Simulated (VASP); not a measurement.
# Ga2B3 (R-3m) in VASP: notebook, part 2 of 2

VASP 6.6.1. The steps go on from the part before.

## 4. Relaxation of cell and atoms, PBE

This run uses another cell than the first one, of 11.07 Å³/atom.

File INCAR:

```
PREC     = Accurate       # precision mode
ENCUT    = 500            # plane-wave cutoff, eV
EDIFF    = 1E-7           # SCF threshold, eV
ISMEAR   = 0              # smearing method
SIGMA    = 0.1            # smearing width, eV
LREAL    = False          # projectors in reciprocal space
LASPH    = True           # aspherical terms in the spheres
NELM     = 120            # most SCF steps
ALGO     = Normal         # electronic algorithm
ISIF     = 3              # what is computed and relaxed
LWAVE    = False          # write WAVECAR
LCHARG   = False          # write CHGCAR
GGA      = PE             # functional
IBRION   = 2              # ionic algorithm
NSW      = 90             # ionic steps
EDIFFG   = -0.04          # ionic threshold
GGA_COMPAT= False        
NELMIN   = 4
```

File KPOINTS:

```
regular mesh
0
Gamma
  6 6 6
```

File POSCAR:

```
Ga2B3
1.0
    1.5105687757      0.8721272892      7.0022525196
   -1.5105687757      0.8721272892      7.0022525196
    0.0000000000     -1.7442545785      7.0022525196
Ga B
2 3
Direct
    0.4000000000      0.4000000000      0.4000000000
    0.6000000000      0.6000000000      0.6000000000
    0.0000000000      0.0000000000      0.0000000000
    0.2095000000      0.2095000000      0.2095000000
    0.7905000000      0.7905000000      0.7905000000
```

Potentials or basis: VASP PAW PBE potentials, release 64 (Ga_d, B).

Started as:

```bash
> cat potpaw_PBE.64/Ga_d/POTCAR potpaw_PBE.64/B/POTCAR > POTCAR
> mpirun -np 1 vasp_std > vasp.out
```

OUTCAR:

```text
PREC = Accurate
   ENCUT = 500
   EDIFF = 1E-7
   ISMEAR = 0
   LREAL = False
   LASPH = True
   NELM = 120
   ISIF = 3
   GGA = PE
   IBRION = 2
   NSW = 90
   EDIFFG = -0.04
   NELMIN = 4

 ion  position               nearest neighbor table
   1  0.400  0.400  0.400-   5 2.12   5 2.12   5 2.12   3 2.24   3 2.24   3 2.24
   2  0.600  0.600  0.600-   4 2.12   4 2.12   4 2.12   3 2.24   3 2.24   3 2.24
   3  0.000  0.000  0.000-   2 2.24   1 2.24   2 2.24   2 2.24   1 2.24   1 2.24
   4  0.209  0.209  0.209-   2 2.12   2 2.12   2 2.12
   5  0.791  0.791  0.791-   1 2.12   1 2.12   1 2.12

  LATTYP: Found a trigonal (rhomboedric) cell.
 ALAT       =     7.2162292358
 COS(alpha) =     0.9123624232

  Lattice vectors:

 A1 = (   1.5105687757,   0.8721272892,   7.0022525196)
 A2 = (  -1.5105687757,   0.8721272892,   7.0022525196)
 A3 = (   0.0000000000,  -1.7442545785,   7.0022525196)

Analysis of symmetry for initial positions (statically):
=====================================================================
 Subroutine PRICEL returns:
 Original cell was already a primitive cell.

 Routine SETGRP: Setting up the symmetry group for a
 trigonal (rhombohedral) supercell.

 Subroutine GETGRP returns: Found 12 space group operations
 (whereof 12 operations were pure point group operations)
 out of a pool of 12 trial point group operations.

The static configuration has the point symmetry D_3d.

Analysis of symmetry for dynamics (positions and initial velocities):
=====================================================================
 Subroutine PRICEL returns:
 Original cell was already a primitive cell.

 Routine SETGRP: Setting up the symmetry group for a
 trigonal (rhombohedral) supercell.

 Subroutine GETGRP returns: Found 12 space group operations
 (whereof 12 operations were pure point group operations)
 out of a pool of 12 trial point group operations.

[... 140 lines left out ...]
  energy-cutoff  :      500.00
  volume of cell :       55.35
 maximum number of plane-waves:      1454
 NGX is ok and might be reduce to    54

--------------------------------------- Ionic step        1  -------------------------------------------

 number of electron      35.0000007 magnetization

 Free energy of the ion-electron system (eV)
  ---------------------------------------------------
  ext. energy  EPLUGINS =         0.00000000
  ---------------------------------------------------
  free energy    TOTEN  =       -18.85053976 eV

  energy without entropy =      -18.83496572  energy(sigma->0) =      -18.84275274

------------------------ aborting loop because EDIFF is reached ----------------------------------------

  FORCE on cell =-STRESS in cart. coord.  units (eV):
  Direction    XX          YY          ZZ          XY          YZ          ZX
  --------------------------------------------------------------------------------------
  -------------------------------------------------------------------------------------
  Total        4.3194576      4.3194576      1.4824346      0.0000000     -0.0000000      0.0000000
  in kB      125.0346539    125.0346539     42.9118002      0.0000000     -0.0000000      0.0000000
  external PRESSURE =      97.6603693 kB  Pullay stress =       0.0000000 kB
[... 98 lines left out ...]
  FREE ENERGIE OF THE ION-ELECTRON SYSTEM (eV)
  ---------------------------------------------------
  free  energy   TOTEN  =       -19.9733915935 eV

  energy  without entropy=      -19.9584341160  energy(sigma->0) =      -19.96591285

[... ionic steps 4 to 12 ...]

--------------------------------------- Ionic step       13  -------------------------------------------

 number of electron      34.9999996 magnetization

------------------------ aborting loop because EDIFF is reached ----------------------------------------
[... 73 lines left out ...]
--------------------------------------- Ionic step       15  -------------------------------------------

 number of electron      34.9999996 magnetization

 Free energy of the ion-electron system (eV)
  ---------------------------------------------------
  ext. energy  EPLUGINS =         0.00000000
  ---------------------------------------------------
  free energy    TOTEN  =       -23.09141964 eV

  energy without entropy =      -23.07954509  energy(sigma->0) =      -23.08548236

 E-fermi :   6.8177     XC(G=0): -11.9655

 val. band max:        6.8072240704   @ k =   0.3333   0.1667  -0.0000
 cond. band min:       6.9406369163   @ k =   0.5000   0.3333   0.1667
 fundamental gap:      0.1334128460
 Fermi energy:         6.8176884001

 k-point     1 :       0.0000    0.0000    0.0000
  band No.  band energies     occupation
      1      -8.1275      2.00000
      2      -8.0926      2.00000
      3      -8.0926      2.00000
      4      -8.0904      2.00000
      5      -8.0765      2.00000
      6      -8.0765      2.00000
[... 565 lines left out ...]
     20       8.6081      0.00000
     21       9.9565      0.00000

 [... further k-points ...]
[... 5 lines left out ...]
  --------------------------------------------------------------------------------------
  -------------------------------------------------------------------------------------
  Total       -0.1476638     -0.1476638     -0.1454821      0.0000000      0.0000000     -0.0000000
  in kB       -4.4396177     -4.4396177     -4.3740221      0.0000000      0.0000000     -0.0000000
  external PRESSURE =      -4.4177525 kB  Pullay stress =       0.0000000 kB
[... 20 lines left out ...]
  FREE ENERGIE OF THE ION-ELECTRON SYSTEM (eV)
  ---------------------------------------------------
  free  energy   TOTEN  =       -23.0914196420 eV

  energy  without entropy=      -23.0795450866  energy(sigma->0) =      -23.08548236

 reached required accuracy - stopping structural energy minimisation
```

CONTCAR:

```text
Ga2B3
   1.00000000000000
     1.5274294899071619    0.8818618270883855    6.5936544404641317
    -1.5274294899071619    0.8818618270883855    6.5936544404641317
    -0.0000000000000000   -1.7637236542712127    6.5936544404631814
  Ga              B
     2     3
Direct
     0.4070309371933584    0.4070309371933584    0.4070309371933695
     0.5929690628066412    0.5929690628066412    0.5929690628066305
     0.0000000000000000    0.0000000000000000    0.0000000000000000
     0.1693412092706970    0.1693412092706970    0.1693412092707477
     0.8306587907293033    0.8306587907293033    0.8306587907292524

  0.00000000E+00  0.00000000E+00  0.00000000E+00
  0.00000000E+00  0.00000000E+00  0.00000000E+00
  0.00000000E+00  0.00000000E+00  0.00000000E+00
  0.00000000E+00  0.00000000E+00  0.00000000E+00
  0.00000000E+00  0.00000000E+00  0.00000000E+00
```

Run time: 38 min. Hardware: 1 thread of Intel Xeon 8259CL, shared host; peak memory 0.44 GiB.

What came out:

```yaml
Free_energy: -23.0914 eV
Relaxed_volume: 10.66 Å³/atom
Relaxed_cell: a = 6.825 Å, b = 6.825 Å, c = 6.825 Å, α = 25.86°, β = 25.86°, γ = 25.86°
Space_group_after_relaxing_to_0.1_Å: R-3m (No. 166)
Energy_gained_by_relaxing: 848.2 meV/atom
Ionic_steps: 15
Pressure_after_relaxing: -0.4 GPa
Largest_force_after_relaxing: 0.026 eV/Å
Band_gap_on_the_k_mesh: zero (an odd number of electrons rules out a gap without spin polarisation)
```

Forces on the atoms (eV/Å):
```
Ga   0.000  0.000 -0.026
Ga   0.000  0.000  0.026
B    0.000  0.000  0.000
B    0.000  0.000  0.003
B    0.000  0.000 -0.003
```

The path:
```csv
step,energy change (eV),largest force (eV/Å),pressure (GPa),volume (Å³)
1,0.0000,3.2633,9.77,55.35
2,-0.9240,2.4687,-8.35,60.92
3,-1.1229,2.3345,-14.25,64.03
4,-2.0016,2.5543,-13.37,61.45
5,-3.8554,1.4250,0.39,54.00
6,-3.8393,1.3970,6.86,51.82
7,-3.8973,1.3761,3.49,52.94
8,-4.0341,0.8467,0.28,53.64
9,-4.0415,0.7189,-0.57,53.85
10,-4.1512,0.5508,-0.78,53.63
11,-4.2317,0.2311,0.62,52.90
12,-4.2367,0.1691,0.28,53.03
13,-4.2368,0.1752,0.25,53.05
14,-4.2406,0.0529,-0.25,53.22
15,-4.2409,0.0256,-0.44,53.29
```

Final structure:
```cif
data_structure
_symmetry_space_group_name_H-M 'P 1'
_symmetry_Int_Tables_number 1
_cell_length_a 6.8255
_cell_length_b 6.8255
_cell_length_c 6.8255
_cell_angle_alpha 25.863
_cell_angle_beta 25.863
_cell_angle_gamma 25.863
_cell_volume 53.29
loop_
_atom_site_label
_atom_site_type_symbol
_atom_site_fract_x
_atom_site_fract_y
_atom_site_fract_z
_atom_site_occupancy
Ga1 Ga 0.40703 0.40703 0.40703 1
Ga2 Ga 0.59297 0.59297 0.59297 1
B1 B 0.00000 0.00000 0.00000 1
B2 B 0.16934 0.16934 0.16934 1
B3 B 0.83066 0.83066 0.83066 1
```

Caveat: the k points lie up to 0.40 Å⁻¹ apart in the final cell, too coarse for converged energies and pressures of a metal; an odd number of electrons without spin polarisation forces a metal; a magnetic or distorted state may lie lower.

## 5. Overview

| task | cell | gap on the mesh (eV) | pressure (GPa) | largest force (eV/Å) |
| --- | --- | --- | --- | --- |
| single point | a = 6.807 Å, angles 25.9°, 5 atoms, atomic positions A | none | 0.2 | 0.01 |
| single point | a = 7.216 Å, angles 24.2°, 5 atoms, atomic positions B | none | 9.7 | 3.26 |
| relaxation of cell and atoms | relaxed from a = 7.216 Å, angles 24.2°, 5 atoms, atomic positions B | none | -0.4 | 0.03 |

Alike in all rows: level PBE; potentials or basis VASP PAW PBE potentials, release 64 (Ga_d, B); no spin polarisation; k mesh 6 × 6 × 6; cutoff (eV) 500; smearing gaussian 0.1 eV.

Caveats: all runs use coarse meshes; an odd number of electrons without spin polarisation forces a metal; a magnetic or distorted state may lie lower.

Absolute energies hang on the potentials; compare differences alone.

The gap in the log of VASP goes by the Fermi energy; the results here count the filled bands.